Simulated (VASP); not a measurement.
# La (P6_3/mmc) in VASP: notebook

La is run at these levels: PBE; tasks: single point.

All numbers are computed with VASP 6.6.1; they aren't measurements. Logs are shortened: lines on timing, memory, paths and dates and some standing lists are left out, and cuts for length are marked.

## 1. The cell of the first run

Symmetry: P6_3/mmc, No. 194, hexagonal system. The conventional cell has a = 3.829 Å, b = 3.829 Å, c = 6.176 Å, α = 90.00°, β = 90.00°, γ = 120.00°. Within 5.0 Å of La (site symmetry -6m2) lie 12 La at 3.80 to 3.83 Å.

## 2. Single point, PBE, collinear spin (39.21 Å³/atom)

File INCAR:

```
SYSTEM = La
ALGO = Normal
EDIFF = 1E-6
ENCUT = 500
GGA = PE
GGA_COMPAT = .False.
ISIF = 2
ISMEAR = -1
ISPIN = 2
LASPH = .True.
LCHARG = .False.
LMAXMIX = 6
LORBIT = 11
LREAL = .False.
LWAVE = .False.
MAGMOM = 1 1
NBANDS = 22
NELM = 200
PREC = Accurate
SIGMA = 0.05
```

File KPOINTS:

```
k-points
0
Gamma
  11 11 6
  0 0 0
```

File POSCAR:

```
La
1.0
    3.8287458681      0.0000000000      0.0000000000
   -1.9143729340      3.3157911864      0.0000000000
    0.0000000000      0.0000000000      6.1764948853
La
2
Direct
    0.3333333333      0.6666666667      0.2500000000
    0.6666666667      0.3333333333      0.7500000000
```

Potentials or basis: VASP PAW PBE potentials, release 64 (La).

Command:

```console
$ cat potpaw_PBE.64/La/POTCAR > POTCAR
$ mpirun -np 1 vasp_std > vasp.out
```

OUTCAR:

```text
SYSTEM = La
   EDIFF = 1E-6
   ENCUT = 500
   GGA = PE
   ISIF = 2
   ISMEAR = -1
   ISPIN = 2
   LASPH = .True.
   LORBIT = 11
   LREAL = .False.
   NELM = 200
   PREC = Accurate

 ion  position               nearest neighbor table
   1  0.333  0.667  0.250-
   2  0.667  0.333  0.750-

  LATTYP: Found a hexagonal cell.
 ALAT       =     3.8287458681
 C/A-ratio  =     1.6131900884

  Lattice vectors:

 A1 = (   3.8287458681,   0.0000000000,   0.0000000000)
 A2 = (  -1.9143729340,   3.3157911864,   0.0000000000)
 A3 = (   0.0000000000,   0.0000000000,   6.1764948853)

Analysis of symmetry for initial positions (statically):
=====================================================================
 Subroutine PRICEL returns:
 Original cell was already a primitive cell.

 Routine SETGRP: Setting up the symmetry group for a
 hexagonal supercell.

 Subroutine GETGRP returns: Found 24 space group operations
 (whereof 12 operations were pure point group operations)
 out of a pool of 24 trial point group operations.

The static configuration has the point symmetry D_3d.
 The point group associated with its full space group is D_6h.

Analysis of symmetry for dynamics (positions and initial velocities):
=====================================================================
 Subroutine PRICEL returns:
 Original cell was already a primitive cell.

 Routine SETGRP: Setting up the symmetry group for a
 hexagonal supercell.

 Subroutine GETGRP returns: Found 24 space group operations
 (whereof 12 operations were pure point group operations)
 out of a pool of 24 trial point group operations.

The dynamic configuration has the point symmetry D_3d.
 The point group associated with its full space group is D_6h.

Analysis of structural, dynamic, and magnetic symmetry:
=====================================================================
 Subroutine PRICEL returns:
 Original cell was already a primitive cell.

 Routine SETGRP: Setting up the symmetry group for a
 hexagonal supercell.

 Subroutine GETGRP returns: Found 24 space group operations
 (whereof 12 operations were pure point group operations)
 out of a pool of 24 trial point group operations.

The overall configuration has the point symmetry D_3d.
 The point group associated with its full space group is D_6h.

 Subroutine INISYM returns: Found 24 space group operations
 (whereof 12 operations are pure point group operations),
 and found     1 'primitive' translations

----------------------------------------------------------------------------------------

                                     Primitive cell

  volume of cell :      78.4126

  direct lattice vectors                    reciprocal lattice vectors
     3.828745868  0.000000000  0.000000000     0.261182130  0.150793573  0.000000000
    -1.914372934  3.315791186  0.000000000     0.000000000  0.301587146  0.000000000
     0.000000000  0.000000000  6.176494885     0.000000000  0.000000000  0.161904125

  length of vectors
     3.828745868  3.828745868  6.176494885     0.301587146  0.301587146  0.161904125

  position of ions in fractional coordinates (direct lattice)
     0.333333333  0.666666667  0.250000000
     0.666666667  0.333333333  0.750000000

  ion indices of the primitive-cell ions
   primitive index   ion index
                 1           1
                 2           2

----------------------------------------------------------------------------------------

 KPOINTS: k-points

Automatic generation of k-mesh.
 Grid dimensions read from file:
 generate k-points for:   11   11    6

 Generating k-lattice:

  Cartesian coordinates                     Fractional coordinates (reciprocal lattice)
     0.023743830  0.013708507  0.000000000     0.090909091  0.000000000  0.000000000
     0.000000000  0.027417013  0.000000000     0.000000000  0.090909091  0.000000000
     0.000000000  0.000000000  0.026984021     0.000000000  0.000000000  0.166666667

  Length of vectors
     0.027417013  0.027417013  0.026984021

  Shift w.r.t. Gamma in fractional coordinates (k-lattice)
     0.000000000  0.000000000  0.000000000

 Subroutine IBZKPT returns following result:
 ===========================================

 Found     64 irreducible k-points:

 Following reciprocal coordinates:
            Coordinates               Weight
  0.000000  0.000000  0.000000      1.000000
  0.090909 -0.000000  0.000000      6.000000
  0.181818  0.000000  0.000000      6.000000
  0.272727  0.000000  0.000000      6.000000
  0.363636  0.000000  0.000000      6.000000
  0.454545  0.000000  0.000000      6.000000
[... 16 lines left out ...]
  0.090909  0.090909  0.166667     12.000000
  0.181818  0.090909  0.166667     24.000000
 [... further k-points ...]
   k-points           NKPTS =     64   k-points in BZ     NKDIM =     64   number of bands    NBANDS=     22
   number of dos      NEDOS =    301   number of ions     NIONS =      2
   total plane-waves  NPLWV =  37632
   dimension x,y,z NGX =    28 NGY =   28 NGZ =   48
   dimension x,y,z NGXF=    56 NGYF=   56 NGZF=   96
   ions per type =               2
   NGX,Y,Z   is equivalent  to a cutoff of  12.16, 12.16, 12.92 a.u.
   NGXF,Y,Z  is equivalent  to a cutoff of  24.32, 24.32, 25.84 a.u.
 SYSTEM =  La
   PREC   = accura    normal or accurate (medium, high low for compatibility)
   ISTART =      0    job   : 0-new  1-cont  2-samecut
   ICHARG =      2    charge: 1-file 2-atom 10-const
   ISPIN  =      2    spin polarized calculation?
   LNONCOLLINEAR =      F non collinear calculations
   LSORBIT =      F    spin-orbit coupling
   LASPH  =      T    aspherical Exc in radial PAW
   ENCUT  =  500.0 eV  36.75 Ry    6.06 a.u.   6.98  6.98 11.26*2*pi/ulx,y,z
   NELM   =    200;   NELMIN=  2; NELMDL= -5     # of ELM steps
   EDIFF  = 0.1E-05   stopping-criterion for ELM
   LREAL  =      F    real-space projection
   EDIFFG = 0.1E-04   stopping-criterion for IOM
   NSW    =      0    number of steps for IOM
   IBRION =     -1    ionic relax: 0-MD 1-quasi-New 2-CG
   NFREE  =      0    steps in history (QN), initial steepest desc. (CG)
   ISIF   =      2    stress and relaxation
   ISYM   =      2    0-nonsym 1-usesym 2-fastsym
   POTIM  = 0.5000    time-step for ionic-motion
   TEBEG  =    0.0;   TEEND  =   0.0 temperature during run
   PSTRESS=    0.0 pullay stress
   NELECT =      22.0000    total number of electrons
   NUPDOWN=      -1.0000    fix difference up-down
   EMIN   =  10.00;   EMAX   =-10.00  energy-range for DOS
   EFERMI =   0.00;   METHOD = LEGACY
   ISMEAR =    -1;   SIGMA  =   0.05  broadening in eV -4-tet -1-fermi 0-gaus
   EFERMI_NEDOS =   21; number of points for ismear=-14 and -15
   IALGO  =     38    algorithm
   IMIX   =      4    mixing-type and parameters
     AMIX     =   0.40;   BMIX     =  1.00
     AMIX_MAG =   1.60;   BMIX_MAG =  1.00
  volume/ion in A,a.u.               =      39.21       264.58
  Fermi-wavevector in a.u.,A,eV,Ry     =   1.071734  2.025284 15.627847  1.148614
  Thomas-Fermi vector in A             =   2.207483
   LORBIT       =     11    0 simple, 1 ext, 2 COOP (PROOUT), +10 PAW based schemes
   GGA     = PE    functional components
   LHFCALC =     F    Hartree Fock is set to
   AEXX    =    0.0000 exact exchange contribution
   IVDW    =     0    specifies the selected vdW correction
   LEPSILON=     F    determine dielectric tensor
   LRPA    =     F    only Hartree local field effects (RPA)
 spin polarized calculation
  energy-cutoff  :      500.00
  volume of cell :       78.41
 maximum number of plane-waves:      2013
 NGX is ok and might be reduce to    28

 number of electron      22.0000003 magnetization       0.0028187

 Free energy of the ion-electron system (eV)
  ---------------------------------------------------
  ext. energy  EPLUGINS =         0.00000000
  ---------------------------------------------------
  free energy    TOTEN  =        -9.71864825 eV

  energy without entropy =       -9.68267819  energy(sigma->0) =       -9.70066322

 E-fermi :   7.3506     XC(G=0):  -9.3441

 val. band max:        7.3263834079   @ k =   0.3636   0.1818   0.5000
 cond. band min:       7.3523611315   @ k =   0.2727   0.2727   0.0000
 fundamental gap:      0.0259777236
 Fermi energy:         7.3506007749

 spin component 1

 k-point     1 :       0.0000    0.0000    0.0000
  band No.  band energies     occupation
      1     -25.5904      1.00000
      2     -25.4258      1.00000
      3      -9.8667      1.00000
      4      -8.8536      1.00000
      5      -8.8536      1.00000
      6      -8.6926      1.00000
[... 14 lines left out ...]
     21       9.0553      0.00000
     22       9.0554      0.00000
[... 552 lines left out ...]
  band No.  band energies     occupation
      1     -25.5164      1.00000
      2     -25.4072      1.00000
      3      -9.6469      1.00000
      4      -9.2276      1.00000
      5      -9.1731      1.00000
      6      -8.9687      1.00000
[... 14 lines left out ...]
     21       9.2951      0.00000
     22       9.3144      0.00000

 [... further k-points ...]

 spin component 2

 k-point     1 :       0.0000    0.0000    0.0000
  band No.  band energies     occupation
      1     -25.5902      1.00000
      2     -25.4256      1.00000
      3      -9.8663      1.00000
      4      -8.8532      1.00000
      5      -8.8532      1.00000
      6      -8.6922      1.00000
[... 14 lines left out ...]
     21       9.0552      0.00000
     22       9.0552      0.00000
[... 552 lines left out ...]
  band No.  band energies     occupation
      1     -25.5162      1.00000
      2     -25.4069      1.00000
      3      -9.6466      1.00000
      4      -9.2272      1.00000
      5      -9.1727      1.00000
      6      -8.9683      1.00000
[... 14 lines left out ...]
     21       9.2920      0.00000
     22       9.3144      0.00000

 [... further k-points ...]

------------------------ aborting loop because EDIFF is reached ----------------------------------------

  FORCE on cell =-STRESS in cart. coord.  units (eV):
  Direction    XX          YY          ZZ          XY          YZ          ZX
  --------------------------------------------------------------------------------------
  -------------------------------------------------------------------------------------
  Total       -0.4216998     -0.4216998     -0.5374146     -0.0000000      0.0000000      0.0000000
  in kB       -8.6164460     -8.6164460    -10.9808070     -0.0000000      0.0000000      0.0000000
  external PRESSURE =      -9.4045663 kB  Pullay stress =       0.0000000 kB

 VOLUME and BASIS-vectors are now :
 -----------------------------------------------------------------------------
  energy-cutoff  :      500.00
  volume of cell :       78.41
      direct lattice vectors                 reciprocal lattice vectors
     3.828745868  0.000000000  0.000000000     0.261182130  0.150793573  0.000000000
    -1.914372934  3.315791186  0.000000000     0.000000000  0.301587146  0.000000000
     0.000000000  0.000000000  6.176494885     0.000000000  0.000000000  0.161904125

 POSITION                                       TOTAL-FORCE (eV/Angst)
 -----------------------------------------------------------------------------------
     -0.00000      2.21053      1.54412        -0.000000      0.000000      0.000000
      1.91437      1.10526      4.63237         0.000000      0.000000      0.000000
 -----------------------------------------------------------------------------------
    total drift:                               -0.000000      0.000000     -0.000000

  FREE ENERGIE OF THE ION-ELECTRON SYSTEM (eV)
  ---------------------------------------------------
  free  energy   TOTEN  =        -9.7186482497 eV

  energy  without entropy=       -9.6826781901  energy(sigma->0) =       -9.70066322

 total charge

# of ion       s       p       d       f       tot
--------------------------------------------------
    1        2.065   5.565   0.841   0.078   8.550
    2        2.065   5.565   0.841   0.078   8.550
--------------------------------------------------
tot          4.131  11.130   1.682   0.156  17.100

 magnetization (x)

# of ion       s       p       d       f       tot
--------------------------------------------------
    1        0.000   0.000   0.000   0.000   0.000
    2        0.000   0.000   0.000   0.000   0.000
--------------------------------------------------
tot          0.000   0.000   0.001   0.000   0.001
```

Run time: 6.7 min. Hardware: 1 thread of Intel Xeon 6975P-C (Granite Rapids), shared host; peak memory 0.32 GiB.

Results:

- Free energy: -9.7186 eV
- Pressure: -0.9 GPa
- Band gap on the k mesh: zero (filled and empty bands overlap)
- Net moment: 0.00 μB per cell
- Valence electrons inside the program's atomic spheres: La 8.55

Caveat: spin-orbit coupling is left out, which moves the levels of the heavy elements.

## 3. Single point, PBE, collinear spin (40.71 Å³/atom)

This run uses another cell than the first one, of 40.71 Å³/atom.

File INCAR:

```
SYSTEM = La
  ALGO = Normal
  EDIFF = 1E-6
  ENCUT = 500
  GGA = PE
  GGA_COMPAT = .False.
  ISIF = 2
  ISMEAR = -1
  ISPIN = 2
  LASPH = .True.
  LCHARG = .False.
  LMAXMIX = 6
  LORBIT = 11
  LREAL = .False.
  LWAVE = .False.
  MAGMOM = 1 1
  NBANDS = 22
  NELM = 200
  PREC = Accurate
  SIGMA = 0.05
```

KPOINTS is that of step 2.

File POSCAR:

```
La
1.0
    3.8772161512      0.0000000000      0.0000000000
   -1.9386080756      3.3577676829      0.0000000000
    0.0000000000      0.0000000000      6.2546866656
La
2
Direct
    0.3333333333      0.6666666667      0.2500000000
    0.6666666667      0.3333333333      0.7500000000
```

Potentials or basis: VASP PAW PBE potentials, release 64 (La).

Command:

```console
$ cat potpaw_PBE.64/La/POTCAR > POTCAR
$ mpirun -np 1 vasp_std > vasp.out
```

It took 6 min on 1 thread of Intel Xeon 6975P-C (Granite Rapids), shared host; peak memory 0.33 GiB.

It converged, with:

```yaml
Free_energy: -9.6933 eV
Pressure: -1.8 GPa
Band_gap_on_the_k_mesh: zero (filled and empty bands overlap)
Net_moment: 0.00 μB per cell
Valence_electrons_inside_the_program's_atomic_spheres: La 8.52
```

Stress tensor (GPa, compression positive):
```
-1.68  0.00  0.00
 0.00 -1.68  0.00
 0.00  0.00 -1.97
```

Levels at points of the mesh, in eV from the Fermi level:
Spin up:
| k point | band 7 | band 8 | band 9 | band 10 | band 11 | band 12 | band 13 | band 14 | band 15 | band 16 |
| --- | --- | --- | --- | --- | --- | --- | --- | --- | --- | --- |
| (0.00, 0.00, 0.00) | -16.16 | -16.13 | -3.21 | -1.64 | 1.06 | 1.26 | 1.26 | 1.41 | 1.48 | 1.50 |
| (0.00, 0.00, 0.50) | -16.24 | -16.24 | -1.96 | -1.96 | 0.54 | 0.54 | 1.31 | 1.31 | 1.31 | 1.31 |
Spin down:
| k point | band 9 | band 10 | band 11 | band 12 | band 13 | band 14 |
| --- | --- | --- | --- | --- | --- | --- |
| (0.00, 0.00, 0.00) | -3.21 | -1.64 | 1.06 | 1.26 | 1.26 | 1.41 |
| (0.00, 0.00, 0.50) | -1.95 | -1.95 | 0.54 | 0.54 | 1.31 | 1.31 |

Caveat: spin-orbit coupling is left out, which moves the levels of the heavy elements.

The gap in the log of VASP goes by the Fermi energy; the results here count the filled bands.